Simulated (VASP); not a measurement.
# SnO2 in VASP: single point with PBE+D3(BJ)

Aim: the single point of SnO2 with PBE+D3(BJ).

Everything below comes from runs of VASP 6.6.1. Logs are shortened: lines on timing, memory, paths and dates and some standing lists are left out, and cuts for length are marked.

## (1) The cell of the first run

The cell holds a slab with vacuum, 6 atoms: a = 3.090 Å, b = 3.090 Å, c = 22.421 Å, α = 90.00°, β = 90.00°, γ = 120.00°.

## (2) Single point, PBE+D3(BJ) (layers slid over each other, then relaxed in part)

Contents of INCAR:

```
PREC     = Accurate       # precision mode
ENCUT    = 520            # plane-wave cutoff, eV
EDIFF    = 1E-6           # SCF threshold, eV
ISMEAR   = 0              # smearing method
SIGMA    = 0.05           # smearing width, eV
LREAL    = F              # projectors in reciprocal space
LASPH    = T              # aspherical terms in the spheres
NELM     = 120            # most SCF steps
ALGO     = Normal         # electronic algorithm
ISIF     = 2              # what is computed and relaxed
LWAVE    = F              # write WAVECAR
LCHARG   = F              # write CHGCAR
LDIPOL   = T            
IDIPOL   = 3            
DIPOL    = 0.5 0.5 0.368
GGA      = PE             # functional
IVDW     = 12             # dispersion correction
NBANDS   = 35             # bands
GGA_COMPAT= F            
NELMDL   = -8
```

Contents of KPOINTS:

```
Automatic mesh
0
Gamma
  9 9 1
```

Contents of POSCAR:

```
SnO2
1.0
    3.0899079648      0.0000000000      0.0000000000
   -1.5449539824      2.6759387929      0.0000000000
    0.0000000000      0.0000000000     22.4214614144
Sn O
2 4
Direct
    0.0000000000      0.0000000000      0.2555792594
    1.1666666667      1.6666666667      0.4803747402
    0.3333333333      0.6666666667      0.3102779719
    0.3333333333      0.6666666667      0.2007005662
    0.8333333333      1.0000000000      0.5352534133
    0.8333333333      1.0000000000      0.4256756198
```

Potentials or basis: VASP PAW PBE potentials, release 64 (Sn_d, O).

Run with:

```bash
> cat potpaw_PBE.64/Sn_d/POTCAR potpaw_PBE.64/O/POTCAR > POTCAR
> mpirun -np 1 vasp_std > vasp.out
```

OUTCAR:

```text
PREC = Accurate
   ENCUT = 520
   EDIFF = 1E-6
   ISMEAR = 0
   LREAL = F
   LASPH = T
   NELM = 120
   ISIF = 2
   GGA = PE
   IVDW = 12
   NELMDL = -8
 IVDW          = 12

 ion  position               nearest neighbor table
   1  0.000  0.000  0.256-   3 2.16   3 2.16   3 2.16   4 2.17   4 2.17   4 2.17
   2  0.167  0.667  0.480-   6 2.16   6 2.16   6 2.16   5 2.17   5 2.17   5 2.17
   3  0.333  0.667  0.310-   1 2.16   1 2.16   1 2.16
   4  0.333  0.667  0.201-   1 2.17   1 2.17   1 2.17
   5  0.833  0.000  0.535-   2 2.17   2 2.17   2 2.17
   6  0.833  0.000  0.426-   2 2.16   2 2.16   2 2.16

  LATTYP: Found a hexagonal cell.
 ALAT       =     3.0899079648
 C/A-ratio  =     7.2563525095

  Lattice vectors:

 A1 = (   3.0899079648,   0.0000000000,   0.0000000000)
 A2 = (  -1.5449539824,   2.6759387929,   0.0000000000)
 A3 = (   0.0000000000,   0.0000000000,  22.4214614144)

Analysis of symmetry for initial positions (statically):
=====================================================================
 Subroutine PRICEL returns:
 Original cell was already a primitive cell.

 Routine SETGRP: Setting up the symmetry group for a
 hexagonal supercell.

 Subroutine GETGRP returns: Found  2 space group operations
 (whereof  1 operations were pure point group operations)
 out of a pool of 24 trial point group operations.

The static configuration has the point symmetry C_1 .
 The point group associated with its full space group is S_2 .

Analysis of symmetry for dynamics (positions and initial velocities):
=====================================================================
 Subroutine PRICEL returns:
 Original cell was already a primitive cell.

 Routine SETGRP: Setting up the symmetry group for a
 hexagonal supercell.

 Subroutine GETGRP returns: Found  2 space group operations
 (whereof  1 operations were pure point group operations)
 out of a pool of 24 trial point group operations.

The dynamic configuration has the point symmetry C_1 .
 The point group associated with its full space group is S_2 .

 Subroutine INISYM returns: Found  2 space group operations
 (whereof  1 operations are pure point group operations),
 and found     1 'primitive' translations

----------------------------------------------------------------------------------------

                                     Primitive cell

  volume of cell :     185.3897

  direct lattice vectors                    reciprocal lattice vectors
     3.089907965  0.000000000  0.000000000     0.323634235  0.186850313  0.000000000
    -1.544953982  2.675938793  0.000000000     0.000000000  0.373700625  0.000000000
     0.000000000  0.000000000 22.421461414     0.000000000  0.000000000  0.044600126

  length of vectors
     3.089907965  3.089907965 22.421461414     0.373700625  0.373700625  0.044600126

  position of ions in fractional coordinates (direct lattice)
     0.000000000  0.000000000  0.255579259
     0.166666667  0.666666667  0.480374740
     0.333333333  0.666666667  0.310277972
     0.333333333  0.666666667  0.200700566
     0.833333333  0.000000000  0.535253413
     0.833333333  0.000000000  0.425675620

  ion indices of the primitive-cell ions
   primitive index   ion index
                 1           1
                 2           2
                 3           3
                 4           4
                 5           5
                 6           6

----------------------------------------------------------------------------------------

 KPOINTS: Automatic mesh

Automatic generation of k-mesh.
 Grid dimensions read from file:
 generate k-points for:    9    9    1

 Generating k-lattice:

  Cartesian coordinates                     Fractional coordinates (reciprocal lattice)
     0.035959359  0.020761146  0.000000000     0.111111111  0.000000000  0.000000000
     0.000000000  0.041522292  0.000000000     0.000000000  0.111111111  0.000000000
     0.000000000  0.000000000  0.044600126     0.000000000  0.000000000  1.000000000

  Length of vectors
     0.041522292  0.041522292  0.044600126

  Shift w.r.t. Gamma in fractional coordinates (k-lattice)
     0.000000000  0.000000000  0.000000000

 Subroutine IBZKPT returns following result:
 ===========================================

 Found     41 irreducible k-points:

 Following reciprocal coordinates:
            Coordinates               Weight
  0.000000  0.000000  0.000000      1.000000
  0.111111  0.000000  0.000000      2.000000
  0.000000  0.111111  0.000000      2.000000
 -0.111111  0.111111  0.000000      2.000000
  0.222222  0.000000  0.000000      2.000000
  0.000000  0.222222  0.000000      2.000000
[... 16 lines left out ...]
  0.333333  0.111111  0.000000      2.000000
 -0.111111  0.444444  0.000000      2.000000
 [... further k-points ...]
   k-points           NKPTS =     41   k-points in BZ     NKDIM =     41   number of bands    NBANDS=     35
   number of dos      NEDOS =    301   number of ions     NIONS =      6
   total plane-waves  NPLWV =  96768
   dimension x,y,z NGX =    24 NGY =   24 NGZ =  168
   dimension x,y,z NGXF=    48 NGYF=   48 NGZF=  336
   ions per type =               2   4
   NGX,Y,Z   is equivalent  to a cutoff of  12.91, 12.91, 12.46 a.u.
   NGXF,Y,Z  is equivalent  to a cutoff of  25.83, 25.83, 24.91 a.u.
 SYSTEM =  unknown system
   PREC   = accura    normal or accurate (medium, high low for compatibility)
   ISTART =      0    job   : 0-new  1-cont  2-samecut
   ICHARG =      2    charge: 1-file 2-atom 10-const
   ISPIN  =      1    spin polarized calculation?
   LNONCOLLINEAR =      F non collinear calculations
   LSORBIT =      F    spin-orbit coupling
   LASPH  =      T    aspherical Exc in radial PAW
   ENCUT  =  520.0 eV  38.22 Ry    6.18 a.u.   5.75  5.75 41.69*2*pi/ulx,y,z
   NELM   =    120;   NELMIN=  2; NELMDL= -8     # of ELM steps
   EDIFF  = 0.1E-05   stopping-criterion for ELM
   LREAL  =      F    real-space projection
   EDIFFG = 0.1E-04   stopping-criterion for IOM
   NSW    =      0    number of steps for IOM
   IBRION =     -1    ionic relax: 0-MD 1-quasi-New 2-CG
   NFREE  =      0    steps in history (QN), initial steepest desc. (CG)
   ISIF   =      2    stress and relaxation
   ISYM   =      2    0-nonsym 1-usesym 2-fastsym
   POTIM  = 0.5000    time-step for ionic-motion
   TEBEG  =    0.0;   TEEND  =   0.0 temperature during run
   PSTRESS=    0.0 pullay stress
   NELECT =      52.0000    total number of electrons
   NUPDOWN=      -1.0000    fix difference up-down
   EMIN   =  10.00;   EMAX   =-10.00  energy-range for DOS
   EFERMI =   0.00;   METHOD = LEGACY
   ISMEAR =     0;   SIGMA  =   0.05  broadening in eV -4-tet -1-fermi 0-gaus
   EFERMI_NEDOS =   21; number of points for ismear=-14 and -15
   IALGO  =     38    algorithm
   IMIX   =      4    mixing-type and parameters
     AMIX     =   0.40;   BMIX     =  1.00
     AMIX_MAG =   1.60;   BMIX_MAG =  1.00
  volume/ion in A,a.u.               =      30.90       208.51
  Fermi-wavevector in a.u.,A,eV,Ry     =   1.071636  2.025099 15.624989  1.148404
  Thomas-Fermi vector in A             =   2.207383
   LORBIT       =      0    0 simple, 1 ext, 2 COOP (PROOUT), +10 PAW based schemes
   GGA     = PE    functional components
   LHFCALC =     F    Hartree Fock is set to
   AEXX    =    0.0000 exact exchange contribution
   IVDW    =    12    specifies the selected vdW correction
   LEPSILON=     F    determine dielectric tensor
   LRPA    =     F    only Hartree local field effects (RPA)
 non-spin polarized calculation
 Gauss-broadening in eV      SIGMA  =   0.05
  energy-cutoff  :      520.00
  volume of cell :      185.39
 maximum number of plane-waves:      5018
   NGX = 11   NGY = 11   NGZ = 83

 dipolmoment           0.000000      0.000000     -0.000038 electrons x Angstroem

 number of electron      51.9999988 magnetization

 dipolmoment           0.000000      0.000000      0.000047 electrons x Angstroem

 Free energy of the ion-electron system (eV)
  ---------------------------------------------------
  ext. energy  EPLUGINS =         0.00000000
  ---------------------------------------------------
  free energy    TOTEN  =       -33.42800177 eV

  energy without entropy =      -33.42800176  energy(sigma->0) =      -33.42800177

 E-fermi :  -2.4711     XC(G=0):  -5.0110

 val. band max:       -2.6455243088   @ k =   0.4444   0.4444   0.0000
 cond. band min:      -2.3036723179   @ k =   0.0000   0.0000   0.0000
 fundamental gap:      0.3418519909
 Fermi energy:        -2.4711283070

 k-point     1 :       0.0000    0.0000    0.0000
  band No.  band energies     occupation
      1     -23.5374      2.00000
      2     -23.5373      2.00000
      3     -23.5365      2.00000
      4     -23.5364      2.00000
      5     -23.4749      2.00000
      6     -23.4740      2.00000
[... 27 lines left out ...]
     34       7.6972      0.00000
     35       8.3197      0.00000

 k-point     2 :       0.1111    0.0000    0.0000
  band No.  band energies     occupation
      1     -23.6067      2.00000
      2     -23.6057      2.00000
      3     -23.4983      2.00000
      4     -23.4974      2.00000
      5     -23.4161      2.00000
      6     -23.4152      2.00000
[... 27 lines left out ...]
     34       6.8303      0.00000
     35       6.8825      0.00000

 k-point     3 :       0.0000    0.1111    0.0000
  band No.  band energies     occupation
      1     -23.6069      2.00000
      2     -23.6059      2.00000
      3     -23.4983      2.00000
      4     -23.4974      2.00000
      5     -23.4160      2.00000
      6     -23.4151      2.00000
[... 27 lines left out ...]
     34       6.8275      0.00000
     35       6.8853      0.00000
[... 723 lines left out ...]
 k-point    23 :       0.3333    0.1111    0.0000
  band No.  band energies     occupation
      1     -23.8611      2.00000
      2     -23.8599      2.00000
      3     -23.7142      2.00000
      4     -23.7119      2.00000
      5     -23.2872      2.00000
      6     -23.2863      2.00000
[... 27 lines left out ...]
     34       7.4887      0.00000
     35       8.6243      0.00000

 k-point    24 :      -0.1111    0.4444    0.0000
  band No.  band energies     occupation
      1     -23.8616      2.00000
      2     -23.8599      2.00000
      3     -23.7137      2.00000
      4     -23.7116      2.00000
      5     -23.2876      2.00000
      6     -23.2867      2.00000
[... 27 lines left out ...]
     34       7.5127      0.00000
     35       8.6302      0.00000

 [... further k-points ...]

------------------------ aborting loop because EDIFF is reached ----------------------------------------

 vacuum level on the upper side and lower side of the slab       (xc-potential included)        -0.007        -0.008

 Edisp (eV)   -0.91651

 E8    (eV) :    -0.3732

  FORCE on cell =-STRESS in cart. coord.  units (eV):
  Direction    XX          YY          ZZ          XY          YZ          ZX
  --------------------------------------------------------------------------------------
  -------------------------------------------------------------------------------------
  Total       0.40800     0.44145     0.24351     0.09514     0.04094     0.11351
  in kB       3.52601     3.81515     2.10442     0.82220     0.35382     0.98097
  external pressure =        3.15 kB  Pullay stress =        0.00 kB

 VOLUME and BASIS-vectors are now :
 -----------------------------------------------------------------------------
  energy-cutoff  :      520.00
  volume of cell :      185.39
      direct lattice vectors                 reciprocal lattice vectors
     3.089907965  0.000000000  0.000000000     0.323634235  0.186850313  0.000000000
    -1.544953982  2.675938793  0.000000000     0.000000000  0.373700625  0.000000000
     0.000000000  0.000000000 22.421461414     0.000000000  0.000000000  0.044600126

 POSITION                                       TOTAL-FORCE (eV/Angst)
 -----------------------------------------------------------------------------------
      0.00000      0.00000      5.73046        -0.007075      0.001098     -0.001235
     -0.51498      1.78396     10.77070         0.007075     -0.001098      0.001235
     -0.00000      1.78396      6.95689        -0.046101     -0.027480      0.075413
     -0.00000      1.78396      4.50000         0.005553      0.003310     -0.072695
      2.57492      0.00000     12.00116        -0.005553     -0.003310      0.072695
      2.57492      0.00000      9.54427         0.046101      0.027480     -0.075413
 -----------------------------------------------------------------------------------
    total drift:                               -0.000018     -0.000015      0.016193

  FREE ENERGIE OF THE ION-ELECTRON SYSTEM (eV)
  ---------------------------------------------------
  free  energy   TOTEN  =       -34.3445163280 eV

  energy  without entropy=      -34.3445163183  energy(sigma->0) =      -34.34451632

 vacuum level on the upper side and lower side of the slab         5.705         5.704
```

It took 10 min on 1 thread of Oxide Virtual Turin-like, shared host; peak memory 0.39 GiB.

Results:

```
Free energy                : -34.3445 eV
Largest force              : 0.093 eV/Å
Band gap on the k mesh     : 0.34 eV (least direct gap 0.89 eV)
Dispersion energy per atom : -0.153 eV
```

Forces on the atoms (eV/Å):
```
Sn  -0.007  0.001 -0.001
Sn   0.007 -0.001  0.001
O   -0.046 -0.027  0.075
O    0.006  0.003 -0.073
O   -0.006 -0.003  0.073
O    0.046  0.027 -0.075
```

Levels at points of the mesh, in eV from the valence-band top:
```
           k point  band 22  band 23  band 24  band 25  band 26  band 27  band 28  band 29  band 30  band 31
(0.00, 0.00, 0.00)    -0.98    -0.96    -0.96    -0.93    -0.55     0.34     0.86     5.55     5.87     8.10
```

Caveat: the cell differs from its parent crystal (layers slid over each other, then relaxed in part); semilocal functionals underestimate gaps, and a narrow one can read as zero; spin-orbit coupling is left out, which moves the levels of the heavy elements.
